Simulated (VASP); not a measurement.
Here is a VASP 6.6.1 calculation.

File POSCAR:

```
C
1.0
    0.0927056575      1.8309367356      1.8309367356
    1.8309367356      0.0927056575      1.8309367356
    1.8309367356      1.8309367356      0.0927056575
C
2
Direct
    0.5000000000      0.5000000000      0.5000000000
    0.7500000000      0.7500000000      0.7500000000
```

File INCAR.step1:

```
PREC = Accurate
ENCUT = 1430
ISMEAR = 0
SIGMA = 0.05
LREAL = F
LASPH = T
NELM = 120
NBANDS = 11
GGA = PE
ALGO = Normal
EDIFF = 1E-5
LWAVE = T
LCHARG = F
GGA_COMPAT = F
```

The input INCAR.step2:

```
PREC = Accurate
ENCUT = 1430
EDIFF = 1E-6
ISMEAR = 0
SIGMA = 0.05
LREAL = F
LASPH = T
NELM = 120
ALGO = Normal
ISIF = 2
LWAVE = F
LCHARG = F
METAGGA = R2SCAN
LMIXTAU = T
NBANDS = 11
ISTART = 1
GGA_COMPAT = F
```

KPOINTS

```
regular mesh
0
Gamma
  12 12 12
```

Potentials or basis: VASP PAW PBE potentials, release 64 (C_h).

Launch:

```console
$ cat potpaw_PBE.64/C_h/POTCAR > POTCAR
$ cp INCAR.step1 INCAR
$ mpirun -np 1 vasp_std > vasp.out
$ cp INCAR.step2 INCAR
$ mpirun -np 1 vasp_std > vasp.out
```

**Question.** What does it give for the pressure?

**Answer.** 0.2 GPa.

**Question.** What does it give for the band gap on the k mesh?

**Answer.** 3.92 eV.

**Question.** Estimate the largest force.

**Answer.** 0.171 eV/Å.

Stress tensor (GPa, compression positive):
```
  0.18 -28.57 -28.57
-28.57   0.18 -28.57
-28.57 -28.57   0.18
```

Caveat: the PAW data sets were made with another functional, which shifts forces and pressure a little. A k mesh can miss the band edges.

The r2SCAN single point behind this (2 atoms in its input) took 1.7 min on one MPI rank of Intel Xeon 6975P-C (Granite Rapids). The host was shared with other jobs, which can slow a run.
